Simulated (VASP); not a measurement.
# Si3B (I4/mmm) in VASP: relaxation of cell and atoms with PBE

Aim: the relaxation of cell and atoms of Si3B with PBE.

Everything below comes from runs of VASP 6.6.1. Logs are shortened: lines on timing, memory, paths and dates and some standing lists are left out, and cuts for length are marked.

## Step 1: The cell of the first run

The structure is tetragonal, space group I4/mmm (No. 139). The conventional cell has a = 3.776 Å, b = 3.776 Å, c = 7.632 Å, α = 90.00°, β = 90.00°, γ = 90.00°. Si (site symmetry -4m2) has 8 Si at 2.67 to 2.68 Å and 4 B at 2.68 Å within 3.5 Å. Si (site symmetry 4/mmm) has 4 B at 2.67 Å and 8 Si at 2.68 Å within 3.5 Å. B (site symmetry 4/mmm) has 12 Si at 2.67 to 2.68 Å within 3.5 Å.

The cell was generated, and may not be a known phase.

## Step 2: Relaxation of cell and atoms, PBE

Input file INCAR:

```
ALGO = Normal
EDIFF = 1E-7
EDIFFG = -0.08
ENCUT = 500
GGA = PE
GGA_COMPAT = False
IBRION = 2
ISIF = 3
ISMEAR = 0
LASPH = True
LCHARG = False
LREAL = False
LWAVE = False
NELM = 120
NELMIN = 4
NSW = 36
PREC = Accurate
SIGMA = 0.2
```

Input file KPOINTS:

```
k-points
0
Gamma
  7 7 7
```

Input file POSCAR:

```
Si3B
1.0
   -1.8881927600      1.8881927600      3.8160203800
    1.8881927600     -1.8881927600      3.8160203800
    1.8881927600      1.8881927600     -3.8160203800
Si B
3 1
Direct
    0.7500000000      0.2500000000      0.5000000000
    0.2500000000      0.7500000000      0.5000000000
    0.5000000000      0.5000000000      0.0000000000
    0.0000000000      0.0000000000      0.0000000000
```

Potentials or basis: VASP PAW PBE potentials, release 64 (Si, B).

Started as:

```console
cat potpaw_PBE.64/Si/POTCAR potpaw_PBE.64/B/POTCAR > POTCAR
mpirun -np 1 vasp_std > vasp.out
```

OUTCAR:

```text
EDIFF = 1E-7
   EDIFFG = -0.08
   ENCUT = 500
   GGA = PE
   IBRION = 2
   ISIF = 3
   ISMEAR = 0
   LASPH = True
   LREAL = False
   NELM = 120
   NELMIN = 4
   NSW = 36
   PREC = Accurate

 ion  position               nearest neighbor table
   1  0.750  0.250  0.500-   2 2.67   2 2.67   2 2.67   2 2.67   3 2.68   3 2.68   3 2.68   3 2.68

   2  0.250  0.750  0.500-   1 2.67   1 2.67   1 2.67   1 2.67   3 2.68   3 2.68   3 2.68   3 2.68

   3  0.500  0.500  0.000-   2 2.68   1 2.68   1 2.68   2 2.68   1 2.68   2 2.68   2 2.68   1 2.68

   4  0.000  0.000  0.000-

  LATTYP: Found a body centered tetragonal cell.
 ALAT       =     3.7763855200
 C/A-ratio  =     2.0209908971

  Lattice vectors:

 A1 = (  -1.8881927600,   1.8881927600,   3.8160203800)
 A2 = (   1.8881927600,  -1.8881927600,   3.8160203800)
 A3 = (   1.8881927600,   1.8881927600,  -3.8160203800)

Analysis of symmetry for initial positions (statically):
=====================================================================
 Subroutine PRICEL returns:
 Original cell was already a primitive cell.

 Routine SETGRP: Setting up the symmetry group for a
 body centered tetragonal supercell.

 Subroutine GETGRP returns: Found 16 space group operations
 (whereof 16 operations were pure point group operations)
 out of a pool of 16 trial point group operations.

The static configuration has the point symmetry D_4h.

Analysis of symmetry for dynamics (positions and initial velocities):
=====================================================================
 Subroutine PRICEL returns:
 Original cell was already a primitive cell.

 Routine SETGRP: Setting up the symmetry group for a
 body centered tetragonal supercell.

 Subroutine GETGRP returns: Found 16 space group operations
 (whereof 16 operations were pure point group operations)
 out of a pool of 16 trial point group operations.

The dynamic configuration has the point symmetry D_4h.

 Subroutine INISYM returns: Found 16 space group operations
 (whereof 16 operations are pure point group operations),
 and found     1 'primitive' translations

----------------------------------------------------------------------------------------

                                     Primitive cell

  volume of cell :      54.4206

  direct lattice vectors                    reciprocal lattice vectors
    -1.888192760  1.888192760  3.816020380     0.000000000  0.264803473  0.131026554
     1.888192760 -1.888192760  3.816020380     0.264803473  0.000000000  0.131026554
     1.888192760  1.888192760 -3.816020380     0.264803473  0.264803473  0.000000000

  length of vectors
     4.657526740  4.657526740  4.657526740     0.295446843  0.295446843  0.374488662

  position of ions in fractional coordinates (direct lattice)
     0.750000000  0.250000000  0.500000000
     0.250000000  0.750000000  0.500000000
     0.500000000  0.500000000  0.000000000
     0.000000000  0.000000000  0.000000000

  ion indices of the primitive-cell ions
   primitive index   ion index
                 1           1
                 2           2
                 3           3
                 4           4

----------------------------------------------------------------------------------------

 KPOINTS: k-points

Automatic generation of k-mesh.
 Grid dimensions read from file:
 generate k-points for:    7    7    7

 Generating k-lattice:

  Cartesian coordinates                     Fractional coordinates (reciprocal lattice)
     0.000000000  0.037829068  0.018718079     0.142857143  0.000000000  0.000000000
     0.037829068  0.000000000  0.018718079     0.000000000  0.142857143  0.000000000
     0.037829068  0.037829068  0.000000000     0.000000000  0.000000000  0.142857143

  Length of vectors
     0.042206692  0.042206692  0.053498380

  Shift w.r.t. Gamma in fractional coordinates (k-lattice)
     0.000000000  0.000000000  0.000000000

 Subroutine IBZKPT returns following result:
 ===========================================

 Found     40 irreducible k-points:

 Following reciprocal coordinates:
            Coordinates               Weight
  0.000000  0.000000  0.000000      1.000000
  0.142857  0.000000 -0.000000      8.000000
  0.285714  0.000000 -0.000000      8.000000
  0.428571  0.000000 -0.000000      8.000000
  0.142857  0.142857 -0.000000      8.000000
  0.285714  0.142857 -0.000000     16.000000
[... 16 lines left out ...]
 -0.142857  0.285714  0.142857      8.000000
 -0.428571  0.428571  0.142857      8.000000
 [... further k-points ...]
   k-points           NKPTS =     40   k-points in BZ     NKDIM =     40   number of bands    NBANDS=     11
   number of dos      NEDOS =    301   number of ions     NIONS =      4
   total plane-waves  NPLWV =  46656
   dimension x,y,z NGX =    36 NGY =   36 NGZ =   36
   dimension x,y,z NGXF=    72 NGYF=   72 NGZF=   72
   ions per type =               3   1
   NGX,Y,Z   is equivalent  to a cutoff of  12.85, 12.85, 12.85 a.u.
   NGXF,Y,Z  is equivalent  to a cutoff of  25.70, 25.70, 25.70 a.u.
 SYSTEM =  unknown system
   PREC   = accura    normal or accurate (medium, high low for compatibility)
   ISTART =      0    job   : 0-new  1-cont  2-samecut
   ICHARG =      2    charge: 1-file 2-atom 10-const
   ISPIN  =      1    spin polarized calculation?
   LNONCOLLINEAR =      F non collinear calculations
   LSORBIT =      F    spin-orbit coupling
   LASPH  =      T    aspherical Exc in radial PAW
   ENCUT  =  500.0 eV  36.75 Ry    6.06 a.u.   8.49  8.49  8.49*2*pi/ulx,y,z
   NELM   =    120;   NELMIN=  4; NELMDL= -5     # of ELM steps
   EDIFF  = 0.1E-06   stopping-criterion for ELM
   LREAL  =      F    real-space projection
   EDIFFG = -.8E-01   stopping-criterion for IOM
   NSW    =     36    number of steps for IOM
   IBRION =      2    ionic relax: 0-MD 1-quasi-New 2-CG
   NFREE  =      1    steps in history (QN), initial steepest desc. (CG)
   ISIF   =      3    stress and relaxation
   ISYM   =      2    0-nonsym 1-usesym 2-fastsym
   POTIM  = 0.5000    time-step for ionic-motion
   TEBEG  =    0.0;   TEEND  =   0.0 temperature during run
   PSTRESS=    0.0 pullay stress
   NELECT =      15.0000    total number of electrons
   NUPDOWN=      -1.0000    fix difference up-down
   EMIN   =  10.00;   EMAX   =-10.00  energy-range for DOS
   EFERMI =   0.00;   METHOD = LEGACY
   ISMEAR =     0;   SIGMA  =   0.20  broadening in eV -4-tet -1-fermi 0-gaus
   EFERMI_NEDOS =   21; number of points for ismear=-14 and -15
   IALGO  =     38    algorithm
   IMIX   =      4    mixing-type and parameters
     AMIX     =   0.40;   BMIX     =  1.00
     AMIX_MAG =   1.60;   BMIX_MAG =  1.00
  volume/ion in A,a.u.               =      13.61        91.81
  Fermi-wavevector in a.u.,A,eV,Ry     =   1.065412  2.013336 15.444002  1.135102
  Thomas-Fermi vector in A             =   2.200962
   LORBIT       =      0    0 simple, 1 ext, 2 COOP (PROOUT), +10 PAW based schemes
   GGA     = PE    functional components
   LHFCALC =     F    Hartree Fock is set to
   AEXX    =    0.0000 exact exchange contribution
   IVDW    =     0    specifies the selected vdW correction
   LEPSILON=     F    determine dielectric tensor
   LRPA    =     F    only Hartree local field effects (RPA)
 conjugate gradient relaxation of ions
 non-spin polarized calculation
 Gauss-broadening in eV      SIGMA  =   0.20
  energy-cutoff  :      500.00
  volume of cell :       54.42
 maximum number of plane-waves:      1397
 NGX is ok and might be reduce to    36

--------------------------------------- Ionic step        1  -------------------------------------------

 number of electron      15.0000000 magnetization

 Free energy of the ion-electron system (eV)
  ---------------------------------------------------
  ext. energy  EPLUGINS =         0.00000000
  ---------------------------------------------------
  free energy    TOTEN  =       -18.98096640 eV

  energy without entropy =      -18.94079127  energy(sigma->0) =      -18.96087883

 E-fermi :   8.8065     XC(G=0): -11.0579

 val. band max:        8.7530995468   @ k =  -0.1429   0.2857   0.1429
 cond. band min:       8.8287969785   @ k =  -0.1429   0.1429   0.1429
 fundamental gap:      0.0756974317
 Fermi energy:         8.8065448663

 k-point     1 :       0.0000    0.0000    0.0000
  band No.  band energies     occupation
      1      -5.2068      2.00000
      2       3.8418      2.00000
      3       4.8928      2.00000
      4       6.2509      2.00000
      5       6.2509      2.00000
      6       6.4186      2.00000
      7       6.4186      2.00000
      8       6.7969      2.00000
      9       6.8613      2.00000
     10       7.6541      2.00000
     11       8.5303      1.94924
[... 309 lines left out ...]
 k-point    24 :      -0.4286    0.4286    0.1429
  band No.  band energies     occupation
      1      -1.2342      2.00000
      2      -0.4508      2.00000
      3       0.1515      2.00000
      4       1.6513      2.00000
      5       5.1461      2.00000
      6       5.4933      2.00000
      7       7.7264      2.00000
      8       8.5723      1.90233
      9      10.4308      0.00000
     10      10.9556      0.00000
     11      12.2223      0.00000

 [... further k-points ...]

------------------------ aborting loop because EDIFF is reached ----------------------------------------

  FORCE on cell =-STRESS in cart. coord.  units (eV):
  Direction    XX          YY          ZZ          XY          YZ          ZX
  --------------------------------------------------------------------------------------
  -------------------------------------------------------------------------------------
  Total       -3.0787307     -3.0787307     -2.0388292      0.0000000      0.0000000      0.0000000
  in kB      -90.6398016    -90.6398016    -60.0244361      0.0000000      0.0000000      0.0000000
  external PRESSURE =     -80.4346798 kB  Pullay stress =       0.0000000 kB
[... 175 lines left out ...]
  energy  without entropy=      -19.1914418728  energy(sigma->0) =      -19.20252129

--------------------------------------- Ionic step        6  -------------------------------------------

 number of electron      15.0000000 magnetization

 Free energy of the ion-electron system (eV)
  ---------------------------------------------------
  ext. energy  EPLUGINS =         0.00000000
  ---------------------------------------------------
  free energy    TOTEN  =       -19.23667895 eV

  energy without entropy =      -19.19726099  energy(sigma->0) =      -19.21696997

 E-fermi :  10.4044     XC(G=0): -11.5070

 val. band max:       10.3948331333   @ k =  -0.1429   0.2857   0.1429
 cond. band min:      10.4189839479   @ k =  -0.2857  -0.4286   0.2857
 fundamental gap:      0.0241508146
 Fermi energy:        10.4044050393

 k-point     1 :       0.0000    0.0000    0.0000
  band No.  band energies     occupation
      1      -4.8392      2.00000
      2       3.5099      2.00000
      3       3.9746      2.00000
      4       7.6221      2.00000
      5       7.6221      2.00000
      6       7.8150      2.00000
      7       7.8150      2.00000
      8       9.3588      2.00000
      9       9.5908      2.00000
     10       9.8666      1.99986
     11      10.6903      0.04320
[... 309 lines left out ...]
 k-point    24 :      -0.4286    0.4286    0.1429
  band No.  band energies     occupation
      1      -0.1364      2.00000
      2       0.0793      2.00000
      3       0.8523      2.00000
      4       3.2136      2.00000
      5       6.6433      2.00000
      6       7.0751      2.00000
      7       8.1662      2.00000
      8       8.3697      2.00000
      9      11.2461      0.00000
     10      11.4222      0.00000
     11      15.3174      0.00000

 [... further k-points ...]

------------------------ aborting loop because EDIFF is reached ----------------------------------------

  FORCE on cell =-STRESS in cart. coord.  units (eV):
  Direction    XX          YY          ZZ          XY          YZ          ZX
  --------------------------------------------------------------------------------------
  -------------------------------------------------------------------------------------
  Total        0.2187132      0.2187132      0.1142722      0.0000000      0.0000000      0.0000000
  in kB        7.2088009      7.2088009      3.7664192      0.0000000      0.0000000      0.0000000
  external PRESSURE =       6.0613403 kB  Pullay stress =       0.0000000 kB
[... 19 lines left out ...]
  FREE ENERGIE OF THE ION-ELECTRON SYSTEM (eV)
  ---------------------------------------------------
  free  energy   TOTEN  =       -19.2366789517 eV

  energy  without entropy=      -19.1972609938  energy(sigma->0) =      -19.21696997

 reached required accuracy - stopping structural energy minimisation
```

It took 1.8 min on 1 thread of Intel Xeon 8481C, shared host; peak memory 0.21 GiB.

Results:

```yaml
Free_energy: -19.2367 eV
Relaxed_volume: 12.15 Å³/atom
Relaxed_cell: a = 4.728 Å, b = 4.728 Å, c = 4.728 Å, α = 136.98°, β = 136.98°, γ = 62.47°
Space_group_after_relaxing_to_0.1_Å: I4/mmm (No. 139)
Energy_gained_by_relaxing: 63.9 meV/atom
Ionic_steps: 6
Pressure_after_relaxing: 0.6 GPa
Band_gap_on_the_k_mesh: zero (an odd number of electrons rules out a gap without spin polarisation)
```

Stress tensor (GPa, compression positive):
```
0.72 0.00 0.00
0.00 0.72 0.00
0.00 0.00 0.38
```

The path:
```tsv
step	energy change (eV)	largest force (eV/Å)	pressure (GPa)	volume (Å³)
1	0.0000	0.0000	-8.04	54.42
2	-0.1547	0.0000	-0.34	49.21
3	-0.1554	0.0000	0.27	48.90
4	-0.1701	0.0000	0.33	48.89
5	-0.2326	0.0000	0.11	48.85
6	-0.2557	0.0000	0.61	48.61
```

Final structure:
```
CELL_PARAMETERS angstrom
-1.73370 1.73370 4.04311
1.73370 -1.73370 4.04311
1.73370 1.73370 -4.04311
ATOMIC_POSITIONS crystal
Si 0.75000 0.25000 0.50000
Si 0.25000 0.75000 0.50000
Si 0.50000 0.50000 0.00000
B 0.00000 0.00000 0.00000
```

Caveat: the highest band is partly filled, so the run has too few bands; an odd number of electrons without spin polarisation forces a metal; a magnetic or distorted state may lie lower.

The gap in the log of VASP goes by the Fermi energy; the results here count the filled bands.